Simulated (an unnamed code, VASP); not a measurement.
## Al3B2P in VASP and in the unnamed code

The input INCAR:

```
SYSTEM = Al3B2P
ALGO     = Normal         ! electronic algorithm
EDIFF    = 1E-6           ! SCF threshold, eV
EDIFFG   = -0.01          ! ionic threshold
ENCUT    = 600            ! plane-wave cutoff, eV
GGA      = PE             ! functional
IBRION   = 2              ! ionic algorithm
ISIF     = 3              ! what is computed and relaxed
ISMEAR   = 0              ! smearing method
LASPH    = .TRUE.         ! aspherical terms in the spheres
LCHARG   = .FALSE.        ! write CHGCAR
LREAL    = .FALSE.        ! projectors in reciprocal space
LWAVE    = .FALSE.        ! write WAVECAR
NELM     = 80             ! most SCF steps
NSW      = 100            ! ionic steps
PREC     = Accurate       ! precision mode
SIGMA    = 0.1            ! smearing width, eV
```

Contents of KPOINTS:

```
k-points
0
G
  8 8 10
  0 0 0
```

POSCAR

```
Al3B2P
1.0
    3.8559701750     -4.3492170775      0.0000000000
    3.8559701750      4.3492170775      0.0000000000
    0.0000000000      0.0000000000      3.6459635221
Al B P
3 2 1
Direct
    0.8275928887      0.1724071113      0.5000000000
    0.1724071113      0.8275928887      0.5000000000
    0.5000000000      0.5000000000      0.5000000000
    0.0000000000      0.5000000000      0.5000000000
    0.5000000000      0.0000000000      0.5000000000
    0.0000000000      0.0000000000      0.0000000000
```

Input for the unnamed code:

```yaml
crystal:
  lattice:
    - [3.855970175, -4.3492170775, 0.0]
    - [3.855970175, 4.3492170775, 0.0]
    - [0.0, 0.0, 3.6459635221]
  atoms:
    - { symbol: Al, position: [0.8275928887, 0.1724071113, 0.5] }
    - { symbol: Al, position: [0.1724071113, 0.8275928887, 0.5] }
    - { symbol: Al, position: [0.5, 0.5, 0.5] }
    - { symbol: B, position: [0.0, 0.5, 0.5] }
    - { symbol: B, position: [0.5, 0.0, 0.5] }
    - { symbol: P, position: [0.0, 0.0, 0.0] }
basis:
  ecutwfc: 420
kpoints:
  mp_grid: { grid: [8, 8, 10] }
hamiltonian:
  xc: pbe
scf:
  occupations: { method: gaussian, width: 0.1 }
output:
  forces: true
  stress: true
  eigenvalues: true
  write_density: true
  write_potential: true
  elf: true
  volumetric_format: npy
relax:
  adjacent_minimum: "off"
  f_tol: 0.01
  max_steps: 80
  cell: { stress_tol: 0.05 }
```

Alike in both runs: task relaxation of cell and atoms; functional PBE; k mesh 8 × 8 × 10; occupations gaussian, width 0.1 eV; no spin polarisation.

|  | VASP | unnamed code |
| --- | --- | --- |
| version | VASP 6.6.1 | unnamed code |
| potentials or method | VASP PAW PBE potentials, release 64 (Al, B, P) | scalar-relativistic, plane waves, PAW |
| plane-wave cutoff (eV) | 600 | 420 |
| valence electrons in the cell | 20 | 20 |

```tsv
	VASP	unnamed code	unnamed code less VASP
gap on the k mesh at the Fermi level, each at its own relaxed structure (eV)	none	none	-
relaxed volume (Å³/atom)	20.37	20.38	+0.008
relaxed length of the cell vector where the two differ most in proportion (Å)	3.643	3.637	-0.0065
```

A gap of «none» marks a metal or a gap that the smearing closes.

Run times:

|  | VASP | unnamed code |
| --- | --- | --- |
| wall time | not given | 77 s |
| run on | 1 core | 1 thread |
| processor | Intel Xeon 8259CL | Arm Neoverse V1 |
| launch command | `mpirun -np 1 vasp_std > vasp.out` | `dft run input.yaml --threads 1 --pin off --max-ram 2560MiB --backend cpu --events-out ev --progress --plain --runs-dir out` |

Each time is that of a single run on a shared host, so it is rough. The unnamed code's time covers its whole relaxation, of 4 steps. The unnamed code was a development build. These times show the scale of the cost.
